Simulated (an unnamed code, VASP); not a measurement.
# Two plane-wave programs on CaZr2N3

INCAR

```
PREC = Accurate
ENCUT = 600
EDIFF = 1E-6
ISMEAR = 0
SIGMA = 0.1
LREAL = False
LASPH = True
NELM = 80
ALGO = Normal
ISIF = 3
LWAVE = False
LCHARG = False
GGA = PE
IBRION = 2
NSW = 100
EDIFFG = -0.01
```

Contents of KPOINTS:

```
regular mesh
0
Gamma
  6 6 12
```

POSCAR

```
CaZr2N3
1.0
    5.7844811219      0.0000000000      0.0000000000
   -2.8922405609      5.0095075993      0.0000000000
    0.0000000000      0.0000000000      2.9675779902
Ca Zr N
1 2 3
Direct
    0.0000000000      0.0000000000      0.0000000000
    0.3333333333      0.6666666667      0.0000000000
    0.6666666667      0.3333333333      0.0000000000
    0.5000000000      0.0000000000      0.5000000000
    0.5000000000      0.5000000000      0.5000000000
    0.0000000000      0.5000000000      0.5000000000
```

Input for the unnamed code:

```yaml
crystal:
  lattice:
    - [5.7844811219, 0.0, 0.0]
    - [-2.8922405609, 5.0095075993, 0.0]
    - [0.0, 0.0, 2.9675779902]
  atoms:
    - { symbol: Ca, position: [0.0, 0.0, 0.0] }
    - { symbol: Zr, position: [0.3333333333, 0.6666666667, 0.0] }
    - { symbol: Zr, position: [0.6666666667, 0.3333333333, 0.0] }
    - { symbol: "N", position: [0.5, 0.0, 0.5] }
    - { symbol: "N", position: [0.5, 0.5, 0.5] }
    - { symbol: "N", position: [0.0, 0.5, 0.5] }
basis:
  ecutwfc: 420
kpoints:
  mp_grid: { grid: [6, 6, 12] }
hamiltonian:
  xc: pbe
scf:
  occupations: { method: gaussian, width: 0.1 }
output:
  forces: true
  stress: true
  eigenvalues: true
relax:
  adjacent_minimum: "off"
  f_tol: 0.01
  max_steps: 80
  cell: { stress_tol: 0.05 }
```

Change from the starting cell: species swapped into the SmAl3Pd2 type (P6/mmm, No. 191).

Alike in both runs: task relaxation of cell and atoms; functional PBE; k mesh 6 × 6 × 12; occupations gaussian, width 0.1 eV; no spin polarisation.

|  | VASP | unnamed code |
| --- | --- | --- |
| version | VASP 6.6.1 | unnamed code |
| potentials or method | VASP PAW PBE potentials, release 64 (Ca_sv, Zr_sv, N) | scalar-relativistic, plane waves, PAW |
| plane-wave cutoff (eV) | 600 | 420 |
| valence electrons in the cell | 49 | 49 |

|  | VASP | unnamed code | unnamed code less VASP |
| --- | --- | --- | --- |
| gap on the k mesh at the Fermi level, each at its own relaxed structure (eV) | none | none | - |
| relaxed volume (Å³/atom) | 14.34 | 14.34 | -0.001 |
| relaxed length of the cell vector where the two differ most in proportion (Å) | 2.975 | 2.974 | -0.0009 |

A gap of «none» marks a metal or a gap that the smearing closes.

Run times:

|  | unnamed code | VASP |
| --- | --- | --- |
| wall time | 29 s | not given |
| run on | 1 thread | 1 core |
| processor | AMD EPYC 7R43 (Zen 3) | Intel Xeon 8259CL |
| launch command | `dft run input.yaml --threads 1 --pin off --max-ram 2560MiB --backend cpu --events-out ev --progress --plain --runs-dir out` | `mpirun -np 1 vasp_std > vasp.out` |

Each run was timed once on a shared host, so it is rough. The unnamed code's time covers its whole relaxation, of 4 steps. The unnamed code was a development build. These times show the scale of the cost.
